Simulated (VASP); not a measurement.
# Au (R3m) in VASP: further runs

The runs below take Au through single point, with LDA.

Everything below comes from runs of VASP 6.6.1. Logs are shortened: lines on timing, memory, paths and dates and some standing lists are left out, and cuts for length are marked.

**1. The cell of the first run**

Symmetry: R3m, No. 160, trigonal system. Conventional cell: a = 9.375 Å, b = 9.375 Å, c = 5.741 Å, α = 90.00°, β = 90.00°, γ = 120.00°. Au (site symmetry 3m) has 9 Au at 2.72 to 3.18 Å within 3.6 Å. Au (site symmetry m) has 12 Au at 2.87 to 3.77 Å within 3.8 Å. Au (site symmetry m) has 12 Au at 2.72 to 3.31 Å within 3.6 Å.

**2. Single point, LDA**

The input, INCAR:

```
SYSTEM = Au
  ALGO = Normal
  EDIFF = 1E-6
  ENCUT = 400
  GGA = CA
  GGA_COMPAT = .FALSE.
  ISIF = 2
  ISMEAR = -1
  LASPH = .TRUE.
  LCHARG = .FALSE.
  LREAL = .FALSE.
  LWAVE = .FALSE.
  NBANDS = 48
  NELM = 120
  PREC = Accurate
  SIGMA = 0.1
```

The input, KPOINTS:

```
k-points
0
G
  2 2 2
  0 0 0
```

The input, POSCAR:

```
Au
1.0
   -3.3145400000      3.3145400000      3.3145400000
    3.3145400000     -3.3145400000      3.3145400000
    3.3145400000      3.3145400000     -3.3145400000
Au
7
Direct
    0.0000000000      0.0000000000      0.3749998491
    0.0000000000      0.5000000000      0.0000000000
    0.0000000000      0.5000000000      0.5000000000
    0.5000000000      0.0000000000      0.0000000000
    0.5000000000      0.0000000000      0.5000000000
    0.5000000000      0.5000000000      0.0000000000
    0.5000000000      0.5000000000      0.5000000000
```

Potentials or basis: VASP PAW LDA potentials, release 64 (Au).

Run with:

```sh
> cat potpaw_LDA.64/Au/POTCAR > POTCAR
> mpirun -np 1 vasp_std > vasp.out
```

OUTCAR:

```text
SYSTEM = Au
   EDIFF = 1E-6
   ENCUT = 400
   GGA = CA
   ISIF = 2
   ISMEAR = -1
   LASPH = .TRUE.
   LREAL = .FALSE.
   NELM = 120
   PREC = Accurate

 ion  position               nearest neighbor table
   1  0.000  0.000  0.375-   3 2.72   5 2.72   6 2.72   2 2.96   4 2.96   7 2.96   6 3.18   5 3.18
                             3 3.18
   2  0.000  0.500  0.000-   3 2.87   5 2.87   6 2.87   3 2.87   6 2.87   5 2.87   1 2.96   7 3.31
                             7 3.31   4 3.31   4 3.31
   3  0.000  0.500  0.500-   1 2.72   4 2.87   7 2.87   2 2.87   2 2.87   7 2.87   4 2.87   1 3.18
                             6 3.31   6 3.31   5 3.31   5 3.31
   4  0.500  0.000  0.000-   3 2.87   5 2.87   6 2.87   5 2.87   6 2.87   3 2.87   1 2.96   7 3.31
                             7 3.31   2 3.31   2 3.31
   5  0.500  0.000  0.500-   1 2.72   4 2.87   7 2.87   4 2.87   7 2.87   2 2.87   2 2.87   1 3.18
                             6 3.31   6 3.31   3 3.31   3 3.31
   6  0.500  0.500  0.000-   1 2.72   2 2.87   4 2.87   7 2.87   7 2.87   4 2.87   2 2.87   1 3.18
                             5 3.31   5 3.31   3 3.31   3 3.31
   7  0.500  0.500  0.500-   3 2.87   5 2.87   6 2.87   6 2.87   5 2.87   3 2.87   1 2.96   4 3.31
                             2 3.31   2 3.31   4 3.31

  LATTYP: Found a body centered cubic cell.
 ALAT       =     6.6290800000

  Lattice vectors:

 A1 = (  -3.3145400000,   3.3145400000,   3.3145400000)
 A2 = (   3.3145400000,  -3.3145400000,   3.3145400000)
 A3 = (   3.3145400000,   3.3145400000,  -3.3145400000)

Analysis of symmetry for initial positions (statically):
=====================================================================
 Subroutine PRICEL returns:
 Original cell was already a primitive cell.

 Routine SETGRP: Setting up the symmetry group for a
 body centered cubic supercell.

 Subroutine GETGRP returns: Found  6 space group operations
 (whereof  6 operations were pure point group operations)
 out of a pool of 48 trial point group operations.

The static configuration has the point symmetry C_3v.

Analysis of symmetry for dynamics (positions and initial velocities):
=====================================================================
 Subroutine PRICEL returns:
 Original cell was already a primitive cell.

 Routine SETGRP: Setting up the symmetry group for a
 body centered cubic supercell.

 Subroutine GETGRP returns: Found  6 space group operations
 (whereof  6 operations were pure point group operations)
 out of a pool of 48 trial point group operations.

The dynamic configuration has the point symmetry C_3v.

 Subroutine INISYM returns: Found  6 space group operations
 (whereof  6 operations are pure point group operations),
 and found     1 'primitive' translations

----------------------------------------------------------------------------------------

                                     Primitive cell

  volume of cell :     145.6565

  direct lattice vectors                    reciprocal lattice vectors
    -3.314540000  3.314540000  3.314540000     0.000000000  0.150850495  0.150850495
     3.314540000 -3.314540000  3.314540000     0.150850495  0.000000000  0.150850495
     3.314540000  3.314540000 -3.314540000     0.150850495  0.150850495  0.000000000

  length of vectors
     5.740951684  5.740951684  5.740951684     0.213334816  0.213334816  0.213334816

  position of ions in fractional coordinates (direct lattice)
     0.000000000  0.000000000  0.374999849
     0.000000000  0.500000000  0.000000000
     0.000000000  0.500000000  0.500000000
     0.500000000  0.000000000  0.000000000
     0.500000000  0.000000000  0.500000000
     0.500000000  0.500000000  0.000000000
     0.500000000  0.500000000  0.500000000

  ion indices of the primitive-cell ions
   primitive index   ion index
                 1           1
                 2           2
                 3           3
                 4           4
                 5           5
                 6           6
                 7           7

----------------------------------------------------------------------------------------

 KPOINTS: k-points

Automatic generation of k-mesh.
 Grid dimensions read from file:
 generate k-points for:    2    2    2

 Generating k-lattice:

  Cartesian coordinates                     Fractional coordinates (reciprocal lattice)
     0.000000000  0.075425248  0.075425248     0.500000000  0.000000000  0.000000000
     0.075425248  0.000000000  0.075425248     0.000000000  0.500000000  0.000000000
     0.075425248  0.075425248  0.000000000     0.000000000  0.000000000  0.500000000

  Length of vectors
     0.106667408  0.106667408  0.106667408

  Shift w.r.t. Gamma in fractional coordinates (k-lattice)
     0.000000000  0.000000000  0.000000000

 Subroutine IBZKPT returns following result:
 ===========================================

 Found      4 irreducible k-points:

 Following reciprocal coordinates:
            Coordinates               Weight
  0.000000  0.000000  0.000000      1.000000
  0.500000  0.000000  0.000000      3.000000
  0.000000  0.000000  0.500000      3.000000
  0.500000  0.500000  0.500000      1.000000
   k-points           NKPTS =      4   k-points in BZ     NKDIM =      4   number of bands    NBANDS=     48
   number of dos      NEDOS =    301   number of ions     NIONS =      7
   total plane-waves  NPLWV =  64000
   dimension x,y,z NGX =    40 NGY =   40 NGZ =   40
   dimension x,y,z NGXF=    80 NGYF=   80 NGZF=   80
   ions per type =               7
   NGX,Y,Z   is equivalent  to a cutoff of  11.58, 11.58, 11.58 a.u.
   NGXF,Y,Z  is equivalent  to a cutoff of  23.17, 23.17, 23.17 a.u.
 SYSTEM =  Au
   PREC   = accura    normal or accurate (medium, high low for compatibility)
   ISTART =      0    job   : 0-new  1-cont  2-samecut
   ICHARG =      2    charge: 1-file 2-atom 10-const
   ISPIN  =      1    spin polarized calculation?
   LNONCOLLINEAR =      F non collinear calculations
   LSORBIT =      F    spin-orbit coupling
   LASPH  =      T    aspherical Exc in radial PAW
   ENCUT  =  400.0 eV  29.40 Ry    5.42 a.u.   9.36  9.36  9.36*2*pi/ulx,y,z
   NELM   =    120;   NELMIN=  2; NELMDL= -5     # of ELM steps
   EDIFF  = 0.1E-05   stopping-criterion for ELM
   LREAL  =      F    real-space projection
   EDIFFG = 0.1E-04   stopping-criterion for IOM
   NSW    =      0    number of steps for IOM
   IBRION =     -1    ionic relax: 0-MD 1-quasi-New 2-CG
   NFREE  =      0    steps in history (QN), initial steepest desc. (CG)
   ISIF   =      2    stress and relaxation
   ISYM   =      2    0-nonsym 1-usesym 2-fastsym
   POTIM  = 0.5000    time-step for ionic-motion
   TEBEG  =    0.0;   TEEND  =   0.0 temperature during run
   PSTRESS=    0.0 pullay stress
   NELECT =      77.0000    total number of electrons
   NUPDOWN=      -1.0000    fix difference up-down
   EMIN   =  10.00;   EMAX   =-10.00  energy-range for DOS
   EFERMI =   0.00;   METHOD = LEGACY
   ISMEAR =    -1;   SIGMA  =   0.10  broadening in eV -4-tet -1-fermi 0-gaus
   EFERMI_NEDOS =   21; number of points for ismear=-14 and -15
   IALGO  =     38    algorithm
   IMIX   =      4    mixing-type and parameters
     AMIX     =   0.40;   BMIX     =  1.00
     AMIX_MAG =   1.60;   BMIX_MAG =  1.00
  volume/ion in A,a.u.               =      20.81       140.42
  Fermi-wavevector in a.u.,A,eV,Ry     =   1.323717  2.501462 23.840491  1.752227
  Thomas-Fermi vector in A             =   2.453305
   LORBIT       =      0    0 simple, 1 ext, 2 COOP (PROOUT), +10 PAW based schemes
   GGA     = CA    functional components
   LHFCALC =     F    Hartree Fock is set to
   AEXX    =    0.0000 exact exchange contribution
   IVDW    =     0    specifies the selected vdW correction
   LEPSILON=     F    determine dielectric tensor
   LRPA    =     F    only Hartree local field effects (RPA)
 non-spin polarized calculation
  energy-cutoff  :      400.00
  volume of cell :      145.66
 maximum number of plane-waves:      2659
 NGX is ok and might be reduce to    40

 number of electron      76.9999974 magnetization

 Free energy of the ion-electron system (eV)
  ---------------------------------------------------
  ext. energy  EPLUGINS =         0.00000000
  ---------------------------------------------------
  free energy    TOTEN  =       -28.00820594 eV

  energy without entropy =      -27.85051807  energy(sigma->0) =      -27.92936201

 E-fermi :   6.7455     XC(G=0): -11.7067

 val. band max:        6.6766640594   @ k =   0.0000   0.0000   0.0000
 cond. band min:       6.8851735755   @ k =   0.5000   0.0000   0.0000
 fundamental gap:      0.2085095161
 Fermi energy:         6.7455493217

 k-point     1 :       0.0000    0.0000    0.0000
  band No.  band energies     occupation
      1      -2.1057      2.00000
      2       0.0348      2.00000
      3       0.0348      2.00000
      4       0.1532      2.00000
      5       0.1532      2.00000
      6       0.2145      2.00000
[... 40 lines left out ...]
     47      10.0699      0.00000
     48      12.2801      0.00000

 k-point     2 :       0.5000    0.0000    0.0000
  band No.  band energies     occupation
      1      -0.6772      2.00000
      2      -0.1214      2.00000
      3       0.4241      2.00000
      4       0.6740      2.00000
      5       0.8238      2.00000
      6       1.0789      2.00000
[... 40 lines left out ...]
     47      13.6357      0.00000
     48      13.7641      0.00000

 k-point     3 :       0.0000    0.0000    0.5000
  band No.  band energies     occupation
      1      -0.6744      2.00000
      2      -0.1603      2.00000
      3       0.5843      2.00000
      4       0.6809      2.00000
      5       0.8480      2.00000
      6       0.9796      2.00000
[... 40 lines left out ...]
     47      13.4758      0.00000
     48      13.6650      0.00000

 k-point     4 :       0.5000    0.5000    0.5000
  band No.  band energies     occupation
      1       0.5611      2.00000
      2       0.8599      2.00000
      3       0.8599      2.00000
      4       0.9321      2.00000
      5       0.9321      2.00000
      6       1.4569      2.00000
[... 40 lines left out ...]
     47      14.0038      0.00000
     48      14.0475      0.00000

------------------------ aborting loop because EDIFF is reached ----------------------------------------

  FORCE on cell =-STRESS in cart. coord.  units (eV):
  Direction    XX          YY          ZZ          XY          YZ          ZX
  --------------------------------------------------------------------------------------
  -------------------------------------------------------------------------------------
  Total      -11.8578561    -11.8578561    -11.8578561     -0.8569651      0.8569651      0.8569651
  in kB     -130.4328471   -130.4328471   -130.4328471     -9.4263576      9.4263576      9.4263576
  external PRESSURE =    -130.4328471 kB  Pullay stress =       0.0000000 kB

 VOLUME and BASIS-vectors are now :
 -----------------------------------------------------------------------------
  energy-cutoff  :      400.00
  volume of cell :      145.66
      direct lattice vectors                 reciprocal lattice vectors
    -3.314540000  3.314540000  3.314540000     0.000000000  0.150850495  0.150850495
     3.314540000 -3.314540000  3.314540000     0.150850495  0.000000000  0.150850495
     3.314540000  3.314540000 -3.314540000     0.150850495  0.150850495  0.000000000

 POSITION                                       TOTAL-FORCE (eV/Angst)
 -----------------------------------------------------------------------------------
      1.24295      1.24295     -1.24295         0.500467      0.500467     -0.500467
      1.65727     -1.65727      1.65727        -0.041769     -0.097099      0.097099
      3.31454      0.00000      0.00000         0.295935     -0.280217      0.280217
     -1.65727      1.65727      1.65727        -0.097099     -0.041769      0.097099
      0.00000      3.31454      0.00000        -0.280217      0.295935      0.280217
      0.00000      0.00000      3.31454        -0.280217     -0.280217     -0.295935
      1.65727      1.65727      1.65727        -0.097099     -0.097099      0.041769
 -----------------------------------------------------------------------------------
    total drift:                                0.000031      0.000031     -0.000031

  FREE ENERGIE OF THE ION-ELECTRON SYSTEM (eV)
  ---------------------------------------------------
  free  energy   TOTEN  =       -28.0082059440 eV

  energy  without entropy=      -27.8505180732  energy(sigma->0) =      -27.92936201
```

Run time: 28 s. Hardware: 1 thread of Intel Xeon (Emerald Rapids), shared host; peak memory 0.18 GiB.

Results:

| Item | Value |
| --- | --- |
| Free energy | -28.0082 eV |
| Pressure | -13.0 GPa |
| Largest force | 0.867 eV/Å |
| Band gap on the k mesh | zero (an odd number of electrons rules out a gap without spin polarisation) |

Forces in eV/Å, atoms in the order of the input:
```
Au   0.500  0.500 -0.500
Au  -0.042 -0.097  0.097
Au   0.296 -0.280  0.280
Au  -0.097 -0.042  0.097
Au  -0.280  0.296  0.280
Au  -0.280 -0.280 -0.296
Au  -0.097 -0.097  0.042
```

Stress tensor (GPa, compression positive):
```
-13.04  -0.94   0.94
 -0.94 -13.04   0.94
  0.94   0.94 -13.04
```

Caveat: the k points lie up to 0.67 Å⁻¹ apart, too coarse for converged energies and pressures of a metal; spin-orbit coupling is left out, which moves the levels of the heavy elements.

[end of part 1 of 2]

The gap in the log of VASP goes by the Fermi energy; the results here count the filled bands.